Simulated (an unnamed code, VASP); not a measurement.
## Be4Se3: VASP beside the unnamed code

```xyz
7
Lattice="4.7403 0.0000 0.0000 0.0000 4.7403 0.0000 0.0000 0.0000 4.9062" Properties=species:S:1:pos:R:3 pbc="T T T"
Be    1.2111    1.2111    1.2743
Be    3.5292    3.5292    1.2743
Be    3.5292    1.2111    3.6320
Be    1.2111    3.5292    3.6320
Se    0.0000    0.0000    0.0000
Se    0.0000    0.0000    2.4531
Se    2.3701    2.3701    0.0000
```

Change from the starting cell: species swapped into the Ti4H3 type (P-42m, No. 111).

Alike in both runs: task relaxation of cell and atoms; functional PBE; k mesh 4 × 4 × 3; occupations gaussian, width 0.2 eV; no spin polarisation.

```csv
,VASP,unnamed code
version,VASP 6.6.1,unnamed code
potentials or method,"VASP PAW PBE potentials, release 64 (Be, Se)","scalar-relativistic, plane waves, PAW"
plane-wave cutoff (eV),600,420
valence electrons in the cell,26,56
```

The unnamed code gave:

```
gap on the k mesh at the Fermi level, each at its own relaxed structure (eV)  : none
relaxed volume (Å³/atom)                                                      : 20.37
relaxed length of the cell vector where the two differ most in proportion (Å) : 6.279
```

Q: Estimate VASP's values.

A: gap on the k mesh at the Fermi level, each at its own relaxed structure (eV): none; relaxed volume (Å³/atom): 20.44; relaxed length of the cell vector where the two differ most in proportion (Å): 6.291.

A gap of «none» marks a metal or a gap that the smearing closes. VASP's potentials hold 26 valence electrons a cell and the unnamed code's 56, so a difference there can come from the potentials and not from the codes.

The k mesh is coarse, so the values compare programs but aren't converged. Noted on VASP's run: the volume moved by over 15 %.

Time and hardware:

- unnamed code: 52 s of wall time on 1 thread of an Intel Xeon Platinum 8259CL (Skylake/Cascade Lake), started by `dft run input.yaml --threads 1 --pin off --max-ram 2560MiB --backend cpu --events-out ev --progress --plain --runs-dir out`.

Each time is that of a single run on a shared host, so it is rough. The unnamed code's time covers its whole relaxation, of 10 steps. The unnamed code was a development build. These times show the scale of the cost.
